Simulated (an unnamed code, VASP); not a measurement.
**One calculation of ZnCd5O6, two programs**

```
Zn Cd O
1.0
     3.55248    0.00000    0.00000
     0.00000    3.55248    0.00000
     0.00000    0.00000   15.25382
Zn Cd O
1 5 6
Cartesian
  1.7762 1.7762 0.0000
  0.0000 0.0000 12.9411
  0.0000 0.0000 2.3127
  1.7762 1.7762 4.9705
  0.0000 0.0000 7.6269
  1.7762 1.7762 10.2833
  1.7762 0.0000 0.9828
  0.0000 1.7762 3.6410
  1.7762 0.0000 6.2984
  0.0000 1.7762 8.9554
  1.7762 0.0000 11.6129
  0.0000 1.7762 14.2710
```

Alike in both runs: task single point; functional PBE; k mesh 6 × 6 × 1; occupations gaussian, width 0.1 eV; no spin polarisation.

|  | VASP | unnamed code |
| --- | --- | --- |
| version | VASP 6.6.1 | unnamed code |
| potentials or method | VASP PAW PBE potentials, release 64 (Zn, Cd, O) | scalar-relativistic, plane waves, PAW |
| plane-wave cutoff (eV) | 520 | 420 |
| valence electrons in the cell | 108 | 148 |

The unnamed code gave:

```
gap on the k mesh at the Fermi level (eV)                     : none
pressure (GPa)                                                : 0.0
traceless stress, the component that is largest in VASP (GPa) : 0.03
rms of the force components (eV/Å)                            : 0.001
```

Problem. Which values does VASP return?

Solution. gap on the k mesh at the Fermi level (eV): none; pressure (GPa): 1.1; traceless stress, the component that is largest in VASP (GPa): 0.06; rms of the force components (eV/Å): 0.012.

Atom by atom the forces differ by 0.011 eV/Å (rms over components). A gap of «none» marks a metal or a gap that the smearing closes. VASP's potentials hold 108 valence electrons a cell and the unnamed code's 148, so a difference there can come from the potentials and not from the codes.

The k mesh is coarse, so the values compare programs but aren't converged.

Run times:

|  | VASP | unnamed code |
| --- | --- | --- |
| wall time | not given | 6.8 s |
| run on | 1 core | 4 threads |
| processor | Intel Xeon Platinum 8488C (Sapphire Rapids) | AMD EPYC 7R43 (Zen 3) |
| launch command | `mpirun -np 1 vasp_std > vasp.out` | `dft run input.yaml --threads 4 --pin off --max-ram 8192MiB --backend cpu --events-out ev --progress --plain --runs-dir out` |

Each run was timed once on a shared host, so it is rough. A run may also have computed things that aren't shown. The unnamed code was a development build. These times show the scale of the cost.
